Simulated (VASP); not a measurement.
A run of VASP 6.6.1 is set up as follows.

The input POSCAR:

```
GeSeO
1.0
    3.2470623631      0.0000000000      0.0000000000
   -1.6235311816      2.8120384941      0.0000000000
    0.0000000000      0.0000000000     28.8412363048
Ge O Se
1 1 1
Direct
    0.0000000000      0.0000000000      0.3205328989
    0.3333333333      0.6666666667      0.3506166860
    0.6666666667      0.3333333333      0.2650100067
```

Contents of INCAR.step1:

```
SYSTEM = GeSeO
PREC = Accurate
ENCUT = 520
EDIFF = 1E-5
ISMEAR = -1
SIGMA = 0.02
LREAL = .False.
LASPH = .True.
NELM = 60
ALGO = Normal
ISIF = 2
LWAVE = .True.
LCHARG = .False.
LDIPOL = .True.
IDIPOL = 3
DIPOL = 0.5 0.5 0.312
NBANDS = 20
GGA = PE
```

The input INCAR.step2:

```
SYSTEM = GeSeO
PREC = Accurate
ENCUT = 520
EDIFF = 1E-6
ISMEAR = -1
SIGMA = 0.02
LREAL = .False.
LASPH = .True.
NELM = 60
ALGO = Normal
ISIF = 2
LWAVE = .False.
LCHARG = .False.
LDIPOL = .True.
IDIPOL = 3
DIPOL = 0.5 0.5 0.312
GGA = PE
LHFCALC = .True.
AEXX = 0.25
PRECFOCK = Normal
NBANDS = 20
ISTART = 1
```

File KPOINTS:

```
Automatic mesh
0
Gamma
  6 6 1
  0 0 0
```

Potentials or basis: VASP PAW PBE potentials, release 64 (Ge_d, O, Se).

Launch:

```bash
$ cat potpaw_PBE.64/Ge_d/POTCAR potpaw_PBE.64/O/POTCAR potpaw_PBE.64/Se/POTCAR > POTCAR
$ cp INCAR.step1 INCAR
$ mpirun -np 1 vasp_std > vasp.out
$ cp INCAR.step2 INCAR
$ mpirun -np 1 vasp_std > vasp.out
```

Q: Predict the largest force.

A: 0.227 eV/Å.

Q: Predict the band gap on the k mesh.

A: Zero (bands 13 and 14 overlap by 0.11 eV).

Forces in eV/Å, atoms in the order of the input:
```
Ge   0.000  0.000 -0.074
O    0.000  0.000 -0.153
Se   0.000  0.000  0.227
```

Caveat: the k points lie up to 0.37 Å⁻¹ apart; the PAW data sets were made with another functional, which shifts forces and pressure a little.

The PBE0 single point behind this (3 atoms in its input) took 42 min of wall time on one MPI rank of Intel Xeon Platinum 8259CL (Skylake/Cascade Lake). The host was shared with other jobs.
